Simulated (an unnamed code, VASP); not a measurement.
## Two plane-wave programs on CsCl

File POSCAR:

```
CsCl
1.0
    0.0000000000      3.9056403016      3.9056403016
    3.9056403016      0.0000000000      3.9056403016
    3.9056403016      3.9056403016      0.0000000000
Cs Cl
1 1
Direct
    0.0000000000      0.0000000000      0.0000000000
    0.2500000000      0.2500000000      0.2500000000
```

File INCAR.step1:

```
SYSTEM = CsCl
  PREC = Accurate
  ENCUT = 400
  EDIFF = 1E-5
  ISMEAR = 0
  SIGMA = 0.01
  LREAL = .FALSE.
  LASPH = .TRUE.
  NELM = 120
  ALGO = Normal
  ISIF = 2
  LWAVE = .TRUE.
  LCHARG = .FALSE.
  NBANDS = 15
  GGA = PE
  GGA_COMPAT = .FALSE.
```

INCAR.step2

```
SYSTEM = CsCl
  PREC = Accurate
  ENCUT = 400
  EDIFF = 1E-6
  ISMEAR = 0
  SIGMA = 0.01
  LREAL = .FALSE.
  LASPH = .TRUE.
  NELM = 120
  ALGO = Normal
  ISIF = 2
  LWAVE = .FALSE.
  LCHARG = .FALSE.
  GGA = PE
  LHFCALC = .TRUE.
  HFSCREEN = 0.2079
  PRECFOCK = Normal
  NBANDS = 15
  ISTART = 1
  GGA_COMPAT = .FALSE.
```

KPOINTS

```
regular mesh
0
G
  4 4 4
  0 0 0
```

Input for the unnamed code:

```yaml
crystal:
  lattice:
    - [0.0, 3.9056403016, 3.9056403016]
    - [3.9056403016, 0.0, 3.9056403016]
    - [3.9056403016, 3.9056403016, 0.0]
  atoms:
    - { symbol: Cs, position: [0.0, 0.0, 0.0] }
    - { symbol: Cl, position: [0.25, 0.25, 0.25] }
kpoints:
  mp_grid: { grid: [4, 4, 4] }
  band_path:
    path:
      - [0.0, 0.0, 0.0]
      - [-0.5, -0.5, 0.0]
      - [-0.375, -0.375, 0.25]
      - [-0.375, 0.0, 0.375]
      - [0.0, 0.0, 0.5]
      - [-0.5, -0.25, 0.25]
      - [0.25, -0.5, -0.25]
    npoints: 1
hamiltonian:
  xc: hse06
scf:
  occupations: { method: fixed }
  n_extra_bands: 4
output:
  forces: true
  stress: true
  eigenvalues: true
```

Alike in both runs: task single point; functional HSE06; k mesh 4 × 4 × 4; no spin polarisation.

|  | VASP | unnamed code |
| --- | --- | --- |
| version | VASP 6.6.1 | unnamed code |
| potentials or method | VASP PAW PBE potentials, release 64 (Cs_sv, Cl) | plane waves, PAW |
| plane-wave cutoff (eV) | 400 | 420 |
| occupations | gaussian, width 0.01 eV | fixed |
| valence electrons in the cell | 16 | 16 |

|  | VASP | unnamed code | unnamed code less VASP |
| --- | --- | --- | --- |
| gap on the k mesh at the Fermi level (eV) | 5.51 | 5.51 | +0.001 |
| pressure (GPa) | -0.1 | 0.0 | +0.01 |

The unnamed code's warnings: stress exchange threshold loose, stress scf threshold loose.

Neither program's run includes spin-orbit coupling.

Cost of the runs:

|  | unnamed code | VASP |
| --- | --- | --- |
| wall time | 26 s | not given |
| run on | 4 threads | 1 core |
| processor | Arm Neoverse V1 | Intel Xeon 8259CL |
| launch command | `dft run input.yaml --threads 4 --pin off --max-ram 3686MiB --backend cpu --events-out ev --progress --plain --runs-dir out` | `mpirun -np 1 vasp_std > vasp.out` |

Each time is that of a single run on a shared host, so it is rough. A run may also have computed things that aren't shown. The unnamed code was a development build.
